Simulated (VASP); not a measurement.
## SnGe2N2: relaxation of cell and atoms with PBE

Crystal: SnGe2N2.

```
Sn Ge N
1.0
     3.45000    0.00000    0.00000
    -1.72500    2.98779    0.00000
     0.00000    0.00000    8.05000
Sn Ge N
1 2 2
Cartesian
  0.0000 0.0000 0.0000
  1.7250 0.9959 2.9785
  0.0000 1.9919 5.0715
  0.0000 1.9919 1.8918
  1.7250 0.9959 6.1583
```

* Program: VASP 6.6.1
* Task: relaxation of cell and atoms
* Functional: PBE
* Potentials or basis: VASP PAW PBE potentials, release 64 (Sn_d, Ge_d, N)
* Cutoff: 600 eV
* k mesh: 4 × 4 × 2
* Occupations: gaussian, width 0.15 eV
* Spin: no spin polarisation
* Dipole correction: no
* Further INCAR settings: ALGO = Normal; EDIFF = 1e-07; IBRION = 2; EDIFFG = -0.08; NSW = 36; ISIF = 3

```json
{"Relaxed volume": "15.42 Å³/atom", "Relaxed cell": "a = 3.105 Å, b = 3.105 Å, c = 9.236 Å, α = 90.00°, β = 90.00°, γ = 120.00°", "Space group after relaxing (to 0.1 Å)": "P-3m1 (No. 164)", "Energy gained by relaxing": "248.5 meV/atom", "Ionic steps": "17", "Pressure after relaxing": "0.1 GPa", "Largest force after relaxing": "0.064 eV/Å", "Band gap on the k mesh": "zero (bands 26 and 27 overlap by 1.94 eV)"}
```

Forces on the atoms (eV/Å):
```
Sn   0.000  0.000  0.000
Ge   0.000  0.000  0.030
Ge   0.000  0.000 -0.030
N    0.000  0.000 -0.064
N    0.000  0.000  0.064
```

Stress tensor (GPa, compression positive):
```
-0.07  0.00  0.00
 0.00 -0.07  0.00
 0.00  0.00  0.41
```

The path:
| step | energy change (eV) | largest force (eV/Å) | pressure (GPa) | volume (Å³) |
| --- | --- | --- | --- | --- |
| 1 | 0.0000 | 1.8604 | -8.50 | 82.98 |
| 2 | -0.5329 | 0.5099 | 3.95 | 72.82 |
| 3 | -0.5332 | 0.5419 | 3.65 | 72.99 |
| 4 | -0.7653 | 0.2028 | 3.08 | 73.38 |
| 5 | -0.9301 | 0.7597 | 3.39 | 73.63 |
| 6 | -0.6778 | 0.2764 | 10.13 | 73.26 |
| 7 | -0.9445 | 0.7423 | 5.20 | 73.64 |
| 8 | -1.0204 | 0.8251 | -3.40 | 81.37 |
| 9 | -1.0427 | 0.7828 | -1.01 | 78.71 |
| 10 | -1.0983 | 0.4384 | -0.15 | 79.30 |
| 11 | -1.0991 | 0.5261 | -0.02 | 79.38 |
| 12 | -1.1389 | 0.4368 | -0.37 | 79.65 |
| 13 | -1.1762 | 0.3220 | -0.53 | 80.14 |
| 14 | -1.2200 | 0.2305 | -0.82 | 79.19 |
| 15 | -1.2375 | 0.0956 | -0.95 | 78.16 |
| 16 | -1.2258 | 0.1142 | 2.18 | 75.22 |
| 17 | -1.2425 | 0.0642 | 0.09 | 77.09 |

Final structure:
```
Sn Ge N
1.0
     3.10467    0.00000    0.00000
    -1.55233    2.68872    0.00000
     0.00000    0.00000    9.23551
Sn Ge N
1 2 2
Cartesian
  0.0000 0.0000 0.0000
  1.5523 0.8962 3.2565
  0.0000 1.7925 5.9790
  0.0000 1.7925 2.3857
  1.5523 0.8962 6.8499
```

Levels at points of the mesh, in eV from the Fermi level:
```tsv
k point	band 22	band 23	band 24	band 25	band 26	band 27	band 28	band 29	band 30	band 31
(0.00, 0.00, 0.00)	-2.11	-2.08	-2.08	-1.29	-0.64	2.46	3.37	5.27	7.07	7.18
(0.50, 0.00, 0.00)	-3.63	-3.49	-3.23	-2.73	-1.25	-0.89	1.87	3.02	3.52	5.16
(0.00, 0.00, 0.50)	-2.11	-2.11	-2.07	-2.07	0.75	1.80	3.70	5.20	6.96	6.96
(0.50, 0.00, 0.50)	-4.45	-3.60	-3.52	-2.47	-0.92	-0.53	1.52	2.83	3.97	5.40
```

Run time: 7.9 min on 1 thread of Intel Xeon 8481C, with other jobs on the host, peak memory 0.25 GiB.

Caveat: the k points lie up to 0.58 Å⁻¹ apart in the final cell, too coarse for converged energies and pressures of a metal; spin-orbit coupling is left out, which moves the levels of the heavy elements; the relaxation stopped at a loose force limit of 0.08 eV/Å, so its end isn't a converged minimum.
